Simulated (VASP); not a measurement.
Here is a VASP 6.6.1 calculation.

File INCAR:

```
SYSTEM = V
PREC = Accurate
ENCUT = 500
EDIFF = 1E-6
ISMEAR = -1
SIGMA = 0.1
LREAL = .FALSE.
LASPH = .TRUE.
NELM = 120
ALGO = Normal
ISIF = 2
LWAVE = .FALSE.
LCHARG = .TRUE.
GGA = PE
LELF = .TRUE.
LVHAR = .TRUE.
NBANDS = 12
GGA_COMPAT = .FALSE.
```

KPOINTS

```
Automatic mesh
0
G
  21 21 21
  0 0 0
```

The input POSCAR:

```
V
1.0
    2.4138664847      0.0000000000      0.0000000000
    0.0000000000      2.4138664847      0.0000000000
    0.0000000000      0.0000000000      2.4138664847
V
1
Direct
    0.0000000000      0.0000000000      0.0000000000
```

Potentials or basis: VASP PAW PBE potentials, release 64 (V_sv).

Launch:

```bash
$ cat potpaw_PBE.64/V_sv/POTCAR > POTCAR
$ mpirun -np 1 vasp_std > vasp.out
```

Question: Predict the band gap on the k mesh.

Answer: Zero (an odd number of electrons rules out a gap without spin polarisation).

Question: Estimate the pressure.

Answer: 6.9 GPa.

Caveat: the cell stands under pressure.

Run time: the PBE single point behind this took 27 s (wall time) on one MPI rank of Intel Xeon (Emerald Rapids). The host was shared with other jobs, which can slow a run.
